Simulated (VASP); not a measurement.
A run of VASP 6.6.1 is set up as follows.

File INCAR:

```
  PREC = Accurate
  ENCUT = 520
  EDIFF = 1E-6
  ISMEAR = 0
  SIGMA = 0.01
  LREAL = Auto
  LASPH = True
  NELM = 100
  ALGO = Normal
  ISIF = 2
  LWAVE = False
  LCHARG = False
  GGA = PE
  IBRION = 2
  NSW = 65
  EDIFFG = -0.025
  NELECT = 136.0
  KPAR = 4
```

The input KPOINTS:

```
Automatic mesh
0
Gamma
  4 3 3
  0.5 0 0
```

POSCAR

```
Zn8S7
1.0
    0.0000000000      0.0000000000     -6.3046430652
   -3.8440669361     -6.6581192410      0.0000000000
   -3.8440669360      6.6581192410      0.0000000000
Zn S
8 7
Direct
    1.0897532354      0.3333333333      0.1666666667
    0.9936127631      0.3396747918      0.6698373959
    0.9936127631      0.8301626041      0.1603252082
    0.9936127631      0.8301626041      0.6698373959
    0.4896064496      0.1552840923      0.8105681846
    0.4896064496      0.1552840923      0.3447159077
    0.4887220579      0.6666666667      0.8333333333
    0.4896064496      0.6894318154      0.3447159077
    0.6224095188      0.3373800561      0.6686900280
    0.6224095188      0.8313099720      0.1626199439
    0.6224095188      0.8313099720      0.6686900280
    0.1197769592      0.1633806850      0.8267613699
    0.1197769592      0.1633806850      0.3366193150
    0.1200409605      0.6666666667      0.8333333333
    0.1197769592      0.6732386301      0.3366193150
```

Potentials or basis: VASP PAW PBE potentials, release 64 (Zn, S).

Run with:

```console
$ cat potpaw_PBE.64/Zn/POTCAR potpaw_PBE.64/S/POTCAR > POTCAR
$ mpirun -np 4 vasp_std > vasp.out
```

Estimate the energy gained by relaxing.

35.4 meV/atom.

Forces on the atoms (eV/Å):
```
Zn   0.000  0.000 -0.021
Zn   0.006  0.004  0.008
Zn  -0.006  0.004  0.008
Zn   0.000 -0.007  0.008
Zn   0.018 -0.010 -0.011
Zn   0.000  0.020 -0.011
Zn   0.000  0.000 -0.002
Zn  -0.018 -0.010 -0.011
S   -0.010 -0.006  0.003
S    0.010 -0.006  0.003
S    0.000  0.011  0.003
S    0.021 -0.012  0.004
S    0.000  0.025  0.004
S    0.000  0.000  0.009
S   -0.021 -0.012  0.004
```

Caveat: the cell carries a net charge on a neutralising background, which shifts energy and pressure; the cell differs from its parent crystal (atoms taken out).

Timing: the PBE relaxation behind this (15 atoms in its input) took 8.9 min of wall time on 4 MPI ranks of Intel Xeon 6975P-C (Granite Rapids). The host was shared, so the time is rough.
